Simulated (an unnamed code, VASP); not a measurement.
# Hf3C2: VASP beside the unnamed code

INCAR

```
SYSTEM = Hf3C2
PREC = Accurate
ENCUT = 600
EDIFF = 1E-6
ISMEAR = 0
SIGMA = 0.1
LREAL = .FALSE.
LASPH = .TRUE.
NELM = 100
ALGO = Normal
ISIF = 3
LWAVE = .FALSE.
LCHARG = .FALSE.
GGA = PE
IBRION = 2
NSW = 90
EDIFFG = -0.04
```

Contents of KPOINTS:

```
regular mesh
0
G
  4 4 4
  0 0 0
```

The input POSCAR:

```
Hf3C2
1.0
    5.5454929400      0.0000000000      0.0000000000
    0.0000000000      5.5454929400      0.0000000000
    0.0000000000      0.0000000000      5.5454929400
Hf C
6 4
Direct
    0.7362528200      0.5000000000      0.5000000000
    0.2637471800      0.5000000000      0.5000000000
    0.5000000000      0.7362528200      0.5000000000
    0.5000000000      0.2637471800      0.5000000000
    0.5000000000      0.5000000000      0.7362528200
    0.5000000000      0.5000000000      0.2637471800
    0.0000000000      0.5000000000      0.5000000000
    0.5000000000      0.0000000000      0.5000000000
    0.5000000000      0.5000000000      0.0000000000
    0.0000000000      0.0000000000      0.0000000000
```

Input for the unnamed code:

```yaml
crystal:
  lattice:
    - [5.54549294, 0.0, 0.0]
    - [0.0, 5.54549294, 0.0]
    - [0.0, 0.0, 5.54549294]
  atoms:
    - { symbol: Hf, position: [0.73625282, 0.5, 0.5] }
    - { symbol: Hf, position: [0.26374718, 0.5, 0.5] }
    - { symbol: Hf, position: [0.5, 0.73625282, 0.5] }
    - { symbol: Hf, position: [0.5, 0.26374718, 0.5] }
    - { symbol: Hf, position: [0.5, 0.5, 0.73625282] }
    - { symbol: Hf, position: [0.5, 0.5, 0.26374718] }
    - { symbol: C, position: [0.0, 0.5, 0.5] }
    - { symbol: C, position: [0.5, 0.0, 0.5] }
    - { symbol: C, position: [0.5, 0.5, 0.0] }
    - { symbol: C, position: [0.0, 0.0, 0.0] }
basis:
  ecutwfc: 420
kpoints:
  mp_grid: { grid: [4, 4, 4] }
hamiltonian:
  xc: pbe
scf:
  occupations: { method: gaussian, width: 0.1 }
  lower_state_search: "off"
output:
  forces: true
  stress: true
  eigenvalues: true
relax:
  adjacent_minimum: "off"
  f_tol: 0.04
  max_steps: 70
  cell: { stress_tol: 0.4 }
```

Alike in both runs: task relaxation of cell and atoms; functional PBE; k mesh 4 × 4 × 4; occupations gaussian, width 0.1 eV; no spin polarisation.

|  | VASP | unnamed code |
| --- | --- | --- |
| version | VASP 6.6.1 | unnamed code |
| potentials or method | VASP PAW PBE potentials, release 64 (Hf_pv, C), cutoff 600 eV | scalar-relativistic, plane waves, PAW |
| valence electrons in the cell | 76 | 172 |

|  | VASP | unnamed code | unnamed code less VASP |
| --- | --- | --- | --- |
| gap on the k mesh at the Fermi level, each at its own relaxed structure (eV) | none | none | - |
| relaxed volume (Å³/atom) | 55.45 | 58.81 | +3.354 |
| relaxed cell length with the largest relative difference (Å) | 8.216 | 8.378 | +0.1624 |

A gap of «none» marks a metal or a gap that the smearing closes. One of these differences is far larger than is usual between the two programs; its cause wasn't traced. VASP's potentials hold 76 valence electrons a cell and the unnamed code's 172, so a difference there can come from the potentials and not from the codes.

Spin-orbit coupling is off throughout. Noted on VASP's run: the volume moved by over 15 %.

Cost of the runs:

- unnamed code: 10 min of wall time on 1 thread of an Intel Xeon at 2.7 GHz, started by `dft run input.yaml --threads 1 --pin off --max-ram 2560MiB --backend cpu --events-out ev --progress --plain --runs-dir out`.

Each time is that of a single run on a shared host, so it is rough. The unnamed code's time covers its whole relaxation, of 19 steps. The unnamed code was a development build.
